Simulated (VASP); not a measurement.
**Pt: single point with LDA**

The system is Pt.

```
Pt
1.0
     2.70829    0.00000    0.00000
    -1.35415    2.34545    0.00000
     0.00000    0.00000    9.35302
Pt
4
Direct
  0.62272 0.32225 0.37500
  0.62272 0.32225 0.87500
  0.37728 0.67775 0.12500
  0.37728 0.67775 0.62500
```

This cell differs from its parent crystal: atoms displaced along several vibrational modes.

| Property | Result |
| --- | --- |
| Program | VASP 6.6.1 |
| Task | single point |
| Functional | LDA |
| Potentials or basis | VASP PAW LDA potentials, release 64 (Pt) |
| Cutoff | 520 eV |
| k mesh | 18 × 18 × 6 |
| Occupations | gaussian, width 0.15 eV |
| Spin | no spin polarisation |

```yaml
Pressure: 1.2 GPa
Largest_force: 0.138 eV/Å
Band_gap_on_the_k_mesh: zero (bands 20 and 21 overlap by 1.49 eV)
```

Forces in eV/Å, atoms in the order of the input:
```
Pt  -0.046 -0.130  0.000
Pt  -0.046 -0.130  0.000
Pt   0.046  0.130  0.000
Pt   0.046  0.130  0.000
```

Stress tensor (GPa, compression positive):
```
 1.52 -0.39  0.00
-0.39  0.66  0.00
 0.00  0.00  1.46
```

Levels at points of the mesh, in eV from the Fermi level:
| k point | band 17 | band 18 | band 19 | band 20 | band 21 | band 22 | band 23 | band 24 |
| --- | --- | --- | --- | --- | --- | --- | --- | --- |
| (0.00, 0.00, 0.00) | -1.48 | -1.07 | -1.07 | -0.97 | -0.78 | -0.78 | -0.74 | 0.15 |
| (0.50, 0.00, 0.00) | 0.42 | 0.42 | 0.45 | 0.45 | 1.86 | 2.30 | 2.30 | 4.36 |
| (0.00, 0.50, 0.00) | 0.30 | 0.43 | 0.43 | 0.54 | 1.53 | 1.53 | 2.50 | 3.82 |
| (0.50, 0.50, 0.00) | 0.25 | 0.43 | 0.43 | 0.60 | 1.21 | 1.21 | 2.74 | 3.59 |
| (0.00, 0.00, 0.50) | -2.02 | -2.02 | -1.19 | -1.19 | -0.68 | -0.68 | -0.19 | -0.19 |
| (0.50, 0.00, 0.50) | 0.43 | 0.43 | 0.45 | 0.45 | 0.73 | 0.73 | 3.88 | 3.88 |
| (0.00, 0.50, 0.50) | 0.35 | 0.35 | 0.51 | 0.51 | 1.51 | 1.51 | 3.27 | 3.27 |
| (0.50, 0.50, 0.50) | 0.31 | 0.31 | 0.55 | 0.55 | 1.81 | 1.81 | 3.02 | 3.02 |

Run time: 22 min on 1 thread of Intel Xeon 8259CL (shared host), peak memory 0.79 GiB.

Caveat: the cell differs from its parent crystal (atoms displaced along several vibrational modes); spin-orbit coupling is left out, which moves the levels of the heavy elements.
